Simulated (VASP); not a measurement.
## Sn2C: relaxation of cell and atoms with PBE

Sn2C:

```
Sn C
1.0
     0.00000    3.07917    3.07917
     3.07917    0.00000    3.07917
     3.07917    3.07917    0.00000
Sn C
2 1
Direct
  0.25000 0.25000 0.25000
  0.75000 0.75000 0.75000
  0.00000 0.00000 0.00000
```

The cell was generated, and may not be a known phase.

```yaml
Program: VASP 6.6.1
Task: relaxation of cell and atoms
Functional: PBE
Potentials_or_basis: VASP PAW PBE potentials, release 64 (Sn_d, C)
Cutoff: 600 eV
k_mesh: 6 × 6 × 6
Occupations: gaussian, width 0.2 eV
Spin: no spin polarisation
Dipole_correction: no
Further_INCAR_settings: ALGO = Normal; EDIFF = 1e-07; IBRION = 2; EDIFFG = -0.08; NSW = 36; ISIF = 3
```

The relaxed volume is 21.25 Å³/atom, the relaxed cell is a = 4.484 Å, b = 4.484 Å, c = 4.484 Å, α = 60.00°, β = 60.00°, γ = 60.00° and the space group after relaxing (to 0.1 Å) is Fm-3m (No. 225). The energy gained by relaxing is 34.4 meV/atom. The ionic steps are 3. The pressure after relaxing is 0.0 GPa. The band gap on the k mesh is zero (bands 16 and 17 overlap by 1.09 eV).

The path:
```tsv
step	energy change (eV)	largest force (eV/Å)	pressure (GPa)	volume (Å³)
1	0.0000	0.0000	6.70	58.39
2	-0.0946	0.0000	-1.53	65.54
3	-0.1031	0.0000	0.03	63.76
```

Final structure:
```xyz
3
Lattice="0.0000 3.1709 3.1709 3.1709 0.0000 3.1709 3.1709 3.1709 0.0000" Properties=species:S:1:pos:R:3 pbc="T T T"
Sn    1.5854    1.5854    1.5854
Sn    4.7563    4.7563    4.7563
C     0.0000    0.0000    0.0000
```

Levels at points of the mesh, in eV from the Fermi level:
```tsv
k point	band 14	band 15	band 16	band 17	band 18	band 19
(0.00, 0.00, 0.00)	-1.90	-1.90	-1.90	-0.74	-0.74	-0.74
(0.50, 0.00, 0.00)	-2.89	-2.89	0.22	0.22	0.80	2.15
(0.50, 0.50, 0.00)	-4.52	-4.52	-2.50	1.62	3.07	3.07
```

Run time: 50 s on 1 thread of Intel Xeon 8481C (shared host), peak memory 0.22 GiB.

Caveat: spin-orbit coupling is left out, which moves the levels of the heavy elements.
